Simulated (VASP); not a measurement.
# SiGe (P6_3mc) in VASP: notebook

Runs on SiGe. Level: PBEsol. Tasks: single point.

Program: VASP 6.6.1. These are calculated values, not measurements. Logs are shortened: lines on timing, memory, paths and dates and some standing lists are left out, and cuts for length are marked.

**1. The cell of the first run**

It takes space group P6_3mc (No. 186, hexagonal). The conventional cell has a = 3.940 Å, b = 3.940 Å, c = 6.404 Å, α = 90.00°, β = 90.00°, γ = 120.00°. Si (site symmetry 3m) has 4 Ge at 2.41 Å within 3.2 Å. Within 3.2 Å of Ge (site symmetry 3m) lie 4 Si at 2.41 Å.

**2. Single point, PBEsol (strained cell)**

The input, INCAR:

```
SYSTEM = SiGe
PREC     = Accurate       ! precision mode
ENCUT    = 500            ! plane-wave cutoff, eV
EDIFF    = 1E-6           ! SCF threshold, eV
ISMEAR   = 0              ! smearing method
SIGMA    = 0.02           ! smearing width, eV
LREAL    = .False.        ! projectors in reciprocal space
LASPH    = .True.         ! aspherical terms in the spheres
NELM     = 120            ! most SCF steps
ALGO     = Normal         ! electronic algorithm
ISIF     = 2              ! what is computed and relaxed
LWAVE    = .False.        ! write WAVECAR
LCHARG   = .False.        ! write CHGCAR
GGA      = PS             ! functional
NBANDS   = 26             ! bands
GGA_COMPAT= .False.
```

The input, KPOINTS:

```
Automatic mesh
0
Gamma
  9 9 6
  0 0 0
```

The input, POSCAR:

```
SiGe
1.0
    3.9396027985      0.0000000000      0.0000000000
   -1.9698013992      3.4117961043      0.0000000000
    0.0000000000      0.0000000000      6.4041186624
Si Ge
2 2
Direct
    0.3333333333      0.6666666667     -0.0010960284
    0.6666666667      0.3333333333      0.4989039716
    0.3333333333      0.6666666667      0.3750960284
    0.6666666667      0.3333333333      0.8750960284
```

Potentials or basis: VASP PAW PBE potentials, release 64 (Si, Ge_d).

On the command line:

```sh
$ cat potpaw_PBE.64/Si/POTCAR potpaw_PBE.64/Ge_d/POTCAR > POTCAR
$ mpirun -np 1 vasp_std > vasp.out
```

OUTCAR:

```text
SYSTEM = SiGe
   PREC = Accurate
   ENCUT = 500
   EDIFF = 1E-6
   ISMEAR = 0
   LREAL = .False.
   LASPH = .True.
   NELM = 120
   ISIF = 2
   GGA = PS

 ion  position               nearest neighbor table
   1  0.333  0.667  0.999-   4 2.41   4 2.41   4 2.41   3 2.41
   2  0.667  0.333  0.499-   3 2.41   3 2.41   3 2.41   4 2.41
   3  0.333  0.667  0.375-   2 2.41   2 2.41   2 2.41   1 2.41
   4  0.667  0.333  0.875-   1 2.41   1 2.41   1 2.41   2 2.41

  LATTYP: Found a hexagonal cell.
 ALAT       =     3.9396027985
 C/A-ratio  =     1.6255747064

  Lattice vectors:

 A1 = (   3.9396027985,   0.0000000000,   0.0000000000)
 A2 = (  -1.9698013992,   3.4117961043,   0.0000000000)
 A3 = (   0.0000000000,   0.0000000000,   6.4041186624)

Analysis of symmetry for initial positions (statically):
=====================================================================
 Subroutine PRICEL returns:
 Original cell was already a primitive cell.

 Routine SETGRP: Setting up the symmetry group for a
 hexagonal supercell.

 Subroutine GETGRP returns: Found 12 space group operations
 (whereof  6 operations were pure point group operations)
 out of a pool of 24 trial point group operations.

The static configuration has the point symmetry C_3v.
 The point group associated with its full space group is C_6v.

Analysis of symmetry for dynamics (positions and initial velocities):
=====================================================================
 Subroutine PRICEL returns:
 Original cell was already a primitive cell.

 Routine SETGRP: Setting up the symmetry group for a
 hexagonal supercell.

 Subroutine GETGRP returns: Found 12 space group operations
 (whereof  6 operations were pure point group operations)
 out of a pool of 24 trial point group operations.

The dynamic configuration has the point symmetry C_3v.
 The point group associated with its full space group is C_6v.

 Subroutine INISYM returns: Found 12 space group operations
 (whereof  6 operations are pure point group operations),
 and found     1 'primitive' translations

----------------------------------------------------------------------------------------

                                     Primitive cell
[... 90 lines left out ...]
   LNONCOLLINEAR =      F non collinear calculations
   LSORBIT =      F    spin-orbit coupling
   LASPH  =      T    aspherical Exc in radial PAW
   ENCUT  =  500.0 eV  36.75 Ry    6.06 a.u.   7.18  7.18 11.68*2*pi/ulx,y,z
   NELM   =    120;   NELMIN=  2; NELMDL= -5     # of ELM steps
   EDIFF  = 0.1E-05   stopping-criterion for ELM
   LREAL  =      F    real-space projection
   EDIFFG = 0.1E-04   stopping-criterion for IOM
   NSW    =      0    number of steps for IOM
   IBRION =     -1    ionic relax: 0-MD 1-quasi-New 2-CG
   NFREE  =      0    steps in history (QN), initial steepest desc. (CG)
   ISIF   =      2    stress and relaxation
   ISYM   =      2    0-nonsym 1-usesym 2-fastsym
   POTIM  = 0.5000    time-step for ionic-motion
   TEBEG  =    0.0;   TEEND  =   0.0 temperature during run
   PSTRESS=    0.0 pullay stress
   NELECT =      36.0000    total number of electrons
   NUPDOWN=      -1.0000    fix difference up-down
   EMIN   =  10.00;   EMAX   =-10.00  energy-range for DOS
   EFERMI =   0.00;   METHOD = LEGACY
   ISMEAR =     0;   SIGMA  =   0.02  broadening in eV -4-tet -1-fermi 0-gaus
   EFERMI_NEDOS =   21; number of points for ismear=-14 and -15
   IALGO  =     38    algorithm
   IMIX   =      4    mixing-type and parameters
     AMIX     =   0.40;   BMIX     =  1.00
     AMIX_MAG =   1.60;   BMIX_MAG =  1.00
  volume/ion in A,a.u.               =      21.52       145.22
  Fermi-wavevector in a.u.,A,eV,Ry     =   1.224270  2.313536 20.392931  1.498838
  Thomas-Fermi vector in A             =   2.359351
   LORBIT       =      0    0 simple, 1 ext, 2 COOP (PROOUT), +10 PAW based schemes
   GGA     = PS    functional components
   LHFCALC =     F    Hartree Fock is set to
   AEXX    =    0.0000 exact exchange contribution
   IVDW    =     0    specifies the selected vdW correction
   LEPSILON=     F    determine dielectric tensor
   LRPA    =     F    only Hartree local field effects (RPA)
 non-spin polarized calculation
 Gauss-broadening in eV      SIGMA  =   0.02
  energy-cutoff  :      500.00
  volume of cell :       86.08
 maximum number of plane-waves:      2205
 NGX is ok and might be reduce to    30

 number of electron      35.9999989 magnetization

 Free energy of the ion-electron system (eV)
  ---------------------------------------------------
  ext. energy  EPLUGINS =         0.00000000
  ---------------------------------------------------
  free energy    TOTEN  =       -21.24745820 eV

  energy without entropy =      -21.24745820  energy(sigma->0) =      -21.24745820

 E-fermi :   5.4808     XC(G=0):  -9.8188

 val. band max:        5.3837381807   @ k =   0.0000   0.0000   0.0000
 cond. band min:       5.5940899080   @ k =   0.0000   0.0000   0.0000
 fundamental gap:      0.2103517273
 Fermi energy:         5.4808195591

 k-point     1 :       0.0000    0.0000    0.0000
  band No.  band energies     occupation
      1     -19.0941      2.00000
      2     -19.0937      2.00000
      3     -19.0908      2.00000
      4     -19.0908      2.00000
      5     -19.0882      2.00000
      6     -19.0882      2.00000
[... 685 lines left out ...]
     25      12.5162      0.00000
     26      12.5162      0.00000

 [... further k-points ...]

------------------------ aborting loop because EDIFF is reached ----------------------------------------

  FORCE on cell =-STRESS in cart. coord.  units (eV):
  Direction    XX          YY          ZZ          XY          YZ          ZX
  --------------------------------------------------------------------------------------
  -------------------------------------------------------------------------------------
  Total       -1.0290504     -1.0290504      0.2961592     -0.0000000      0.0000000      0.0000000
  in kB      -19.1536862    -19.1536862      5.5124026     -0.0000000      0.0000000      0.0000000
  external PRESSURE =     -10.9316566 kB  Pullay stress =       0.0000000 kB

 VOLUME and BASIS-vectors are now :
 -----------------------------------------------------------------------------
  energy-cutoff  :      500.00
  volume of cell :       86.08
      direct lattice vectors                 reciprocal lattice vectors
     3.939602799  0.000000000  0.000000000     0.253832696  0.146550375  0.000000000
    -1.969801399  3.411796104  0.000000000     0.000000000  0.293100751  0.000000000
     0.000000000  0.000000000  6.404118662     0.000000000  0.000000000  0.156149511

 POSITION                                       TOTAL-FORCE (eV/Angst)
 -----------------------------------------------------------------------------------
     -0.00000      2.27453      6.39710        -0.000000     -0.000000     -0.000125
      1.96980      1.13727      3.19504         0.000000      0.000000     -0.000125
     -0.00000      2.27453      2.40216         0.000000     -0.000000      0.000125
      1.96980      1.13727      5.60422        -0.000000      0.000000      0.000125
 -----------------------------------------------------------------------------------
    total drift:                               -0.000000     -0.000000      0.000021

  FREE ENERGIE OF THE ION-ELECTRON SYSTEM (eV)
  ---------------------------------------------------
  free  energy   TOTEN  =       -21.2474581974 eV

  energy  without entropy=      -21.2474581974  energy(sigma->0) =      -21.24745820
```

OSZICAR:

```text
N       E                     dE             d eps       ncg     rms          rms(c)
DAV:   1     0.260006463278E+03    0.26001E+03   -0.17248E+04  2876   0.289E+03
DAV:   2     0.211104118939E+02   -0.23890E+03   -0.23043E+03  2520   0.624E+02
DAV:   3    -0.198944392502E+02   -0.41005E+02   -0.40400E+02  3082   0.152E+02
DAV:   4    -0.215726847306E+02   -0.16782E+01   -0.16745E+01  2932   0.338E+01
DAV:   5    -0.216077244466E+02   -0.35040E-01   -0.35030E-01  3108   0.557E+00    0.572E+00
DAV:   6    -0.213632844699E+02    0.24444E+00   -0.99857E-02  2870   0.239E+00    0.333E+00
DAV:   7    -0.212448324272E+02    0.11845E+00   -0.17393E-01  2712   0.269E+00    0.216E-01
DAV:   8    -0.212471187786E+02   -0.22864E-02   -0.15818E-02  3018   0.133E+00    0.106E-01
DAV:   9    -0.212473413925E+02   -0.22261E-03   -0.41169E-04  3188   0.174E-01    0.745E-02
DAV:  10    -0.212474367018E+02   -0.95309E-04   -0.97887E-05  2956   0.887E-02    0.222E-02
DAV:  11    -0.212474565274E+02   -0.19826E-04   -0.18973E-05  2672   0.225E-02    0.410E-03
DAV:  12    -0.212474581045E+02   -0.15771E-05   -0.20507E-06  2604   0.140E-02    0.210E-03
DAV:  13    -0.212474581974E+02   -0.92891E-07   -0.23636E-07  1660   0.528E-03
   1 F= -.21247458E+02 E0= -.21247458E+02  d E =-.271653E-14
```

It took 2 min on 1 thread of Intel Xeon 8481C, shared host; peak memory 0.24 GiB.

Results:

| Quantity | Value |
| --- | --- |
| Free energy | -21.2475 eV |
| Pressure | -1.1 GPa |
| Band gap on the k mesh | 0.21 eV |

Caveat: the cell differs from its parent crystal (strained cell); semilocal functionals underestimate gaps, and a narrow one can read as zero; the PAW data sets were made with another functional, which shifts forces and pressure a little.

**3. Single point, PBEsol (strained cell)**

The input, INCAR:

```
SYSTEM = SiGe
PREC = Accurate
ENCUT = 500
EDIFF = 1E-6
ISMEAR = 0
SIGMA = 0.02
LREAL = .False.
LASPH = .True.
NELM = 120
ALGO = Normal
ISIF = 2
LWAVE = .False.
LCHARG = .False.
GGA = PS
NBANDS = 26
GGA_COMPAT = .False.
```

The input, KPOINTS:

```
regular mesh
0
Gamma
  9 9 6
  0 0 0
```

The input, POSCAR:

```
SiGe
1.0
    3.9396027985      0.0000000000      0.0000000000
   -1.9698013992      3.4117961043      0.0000000000
    0.0000000000      0.0000000000      6.4291334345
Si Ge
2 2
Direct
    0.3333333333      0.6666666667     -0.0008463041
    0.6666666667      0.3333333333      0.4991536959
    0.3333333333      0.6666666667      0.3748463041
    0.6666666667      0.3333333333      0.8748463041
```

Potentials or basis: VASP PAW PBE potentials, release 64 (Si, Ge_d).

On the command line:

```sh
$ cat potpaw_PBE.64/Si/POTCAR potpaw_PBE.64/Ge_d/POTCAR > POTCAR
$ mpirun -np 1 vasp_std > vasp.out
```

OUTCAR:

```text
SYSTEM = SiGe
   PREC = Accurate
   ENCUT = 500
   EDIFF = 1E-6
   ISMEAR = 0
   LREAL = .False.
   LASPH = .True.
   NELM = 120
   ISIF = 2
   GGA = PS

 ion  position               nearest neighbor table
   1  0.333  0.667  0.999-   4 2.41   4 2.41   4 2.41   3 2.42
   2  0.667  0.333  0.499-   3 2.41   3 2.41   3 2.41   4 2.42
   3  0.333  0.667  0.375-   2 2.41   2 2.41   2 2.41   1 2.42
   4  0.667  0.333  0.875-   1 2.41   1 2.41   1 2.41   2 2.42

  LATTYP: Found a hexagonal cell.
 ALAT       =     3.9396027985
 C/A-ratio  =     1.6319242734

  Lattice vectors:

 A1 = (   3.9396027985,   0.0000000000,   0.0000000000)
 A2 = (  -1.9698013992,   3.4117961043,   0.0000000000)
 A3 = (   0.0000000000,   0.0000000000,   6.4291334345)

Analysis of symmetry for initial positions (statically):
=====================================================================
 Subroutine PRICEL returns:
 Original cell was already a primitive cell.

 Routine SETGRP: Setting up the symmetry group for a
 hexagonal supercell.

 Subroutine GETGRP returns: Found 12 space group operations
 (whereof  6 operations were pure point group operations)
 out of a pool of 24 trial point group operations.

The static configuration has the point symmetry C_3v.
 The point group associated with its full space group is C_6v.

Analysis of symmetry for dynamics (positions and initial velocities):
=====================================================================
 Subroutine PRICEL returns:
 Original cell was already a primitive cell.

 Routine SETGRP: Setting up the symmetry group for a
 hexagonal supercell.

 Subroutine GETGRP returns: Found 12 space group operations
 (whereof  6 operations were pure point group operations)
 out of a pool of 24 trial point group operations.
[... 121 lines left out ...]
   ISMEAR =     0;   SIGMA  =   0.02  broadening in eV -4-tet -1-fermi 0-gaus
   EFERMI_NEDOS =   21; number of points for ismear=-14 and -15
   IALGO  =     38    algorithm
   IMIX   =      4    mixing-type and parameters
     AMIX     =   0.40;   BMIX     =  1.00
     AMIX_MAG =   1.60;   BMIX_MAG =  1.00
  volume/ion in A,a.u.               =      21.60       145.79
  Fermi-wavevector in a.u.,A,eV,Ry     =   1.222681  2.310531 20.340000  1.494948
  Thomas-Fermi vector in A             =   2.357819
   LORBIT       =      0    0 simple, 1 ext, 2 COOP (PROOUT), +10 PAW based schemes
   GGA     = PS    functional components
   LHFCALC =     F    Hartree Fock is set to
   AEXX    =    0.0000 exact exchange contribution
   IVDW    =     0    specifies the selected vdW correction
   LEPSILON=     F    determine dielectric tensor
   LRPA    =     F    only Hartree local field effects (RPA)
 non-spin polarized calculation
 Gauss-broadening in eV      SIGMA  =   0.02
  energy-cutoff  :      500.00
  volume of cell :       86.41
 maximum number of plane-waves:      2217
 NGX is ok and might be reduce to    30

 number of electron      35.9999984 magnetization

 Free energy of the ion-electron system (eV)
  ---------------------------------------------------
  ext. energy  EPLUGINS =         0.00000000
  ---------------------------------------------------
  free energy    TOTEN  =       -21.24794214 eV

  energy without entropy =      -21.24794214  energy(sigma->0) =      -21.24794214

 E-fermi :   5.4936     XC(G=0):  -9.8024

 val. band max:        5.3515051189   @ k =   0.0000   0.0000   0.0000
 cond. band min:       5.5910488549   @ k =   0.0000   0.0000   0.0000
 fundamental gap:      0.2395437360
 Fermi energy:         5.4936105184

 k-point     1 :       0.0000    0.0000    0.0000
  band No.  band energies     occupation
      1     -19.1304      2.00000
      2     -19.1301      2.00000
      3     -19.1271      2.00000
      4     -19.1271      2.00000
      5     -19.1245      2.00000
      6     -19.1245      2.00000
[... 685 lines left out ...]
     25      12.4808      0.00000
     26      12.4808      0.00000

 [... further k-points ...]

------------------------ aborting loop because EDIFF is reached ----------------------------------------

  FORCE on cell =-STRESS in cart. coord.  units (eV):
  Direction    XX          YY          ZZ          XY          YZ          ZX
  --------------------------------------------------------------------------------------
  -------------------------------------------------------------------------------------
  Total       -1.0823607     -1.0823607     -0.0911514     -0.0000000      0.0000000      0.0000000
  in kB      -20.0675631    -20.0675631     -1.6899972     -0.0000000      0.0000000      0.0000000
  external PRESSURE =     -13.9417078 kB  Pullay stress =       0.0000000 kB

 VOLUME and BASIS-vectors are now :
 -----------------------------------------------------------------------------
  energy-cutoff  :      500.00
  volume of cell :       86.41
      direct lattice vectors                 reciprocal lattice vectors
     3.939602799  0.000000000  0.000000000     0.253832696  0.146550375  0.000000000
    -1.969801399  3.411796104  0.000000000     0.000000000  0.293100751  0.000000000
     0.000000000  0.000000000  6.429133434     0.000000000  0.000000000  0.155541958

 POSITION                                       TOTAL-FORCE (eV/Angst)
 -----------------------------------------------------------------------------------
     -0.00000      2.27453      6.42369         0.000000     -0.000000      0.000063
      1.96980      1.13727      3.20913        -0.000000      0.000000      0.000063
     -0.00000      2.27453      2.40994         0.000000      0.000000     -0.000063
      1.96980      1.13727      5.62450        -0.000000      0.000000     -0.000063
 -----------------------------------------------------------------------------------
    total drift:                               -0.000000     -0.000000     -0.000453

  FREE ENERGIE OF THE ION-ELECTRON SYSTEM (eV)
  ---------------------------------------------------
  free  energy   TOTEN  =       -21.2479421355 eV

  energy  without entropy=      -21.2479421355  energy(sigma->0) =      -21.24794214
```

OSZICAR:

```text
N       E                     dE             d eps       ncg     rms          rms(c)
DAV:   1     0.260415256474E+03    0.26042E+03   -0.17452E+04  2908   0.288E+03
DAV:   2     0.206195254735E+02   -0.23980E+03   -0.23153E+03  2536   0.619E+02
DAV:   3    -0.199298667927E+02   -0.40549E+02   -0.40151E+02  3044   0.152E+02
DAV:   4    -0.215692202924E+02   -0.16394E+01   -0.16368E+01  2956   0.336E+01
DAV:   5    -0.216041588986E+02   -0.34939E-01   -0.34931E-01  3112   0.554E+00    0.569E+00
DAV:   6    -0.213626361131E+02    0.24152E+00   -0.98658E-02  2914   0.238E+00    0.331E+00
DAV:   7    -0.212453256006E+02    0.11731E+00   -0.17130E-01  2706   0.270E+00    0.216E-01
DAV:   8    -0.212476132904E+02   -0.22877E-02   -0.15837E-02  3082   0.135E+00    0.106E-01
DAV:   9    -0.212478219094E+02   -0.20862E-03   -0.39891E-04  3186   0.171E-01    0.765E-02
DAV:  10    -0.212479197814E+02   -0.97872E-04   -0.10519E-04  2940   0.942E-02    0.226E-02
DAV:  11    -0.212479403599E+02   -0.20579E-04   -0.20136E-05  2800   0.241E-02    0.435E-03
DAV:  12    -0.212479420439E+02   -0.16840E-05   -0.20843E-06  2618   0.137E-02    0.206E-03
DAV:  13    -0.212479421355E+02   -0.91643E-07   -0.18822E-07  1646   0.477E-03
   1 F= -.21247942E+02 E0= -.21247942E+02  d E =-.114180E-14
```

Run time: 1.8 min. Hardware: 1 thread of Intel Xeon 8481C, shared host; peak memory 0.24 GiB.

Results:

```yaml
Free_energy: -21.2479 eV
Pressure: -1.4 GPa
Band_gap_on_the_k_mesh: 0.24 eV
```

Caveat: the cell differs from its parent crystal (strained cell); semilocal functionals underestimate gaps, and a narrow one can read as zero; the PAW data sets were made with another functional, which shifts forces and pressure a little.

[end of part 1 of 2]
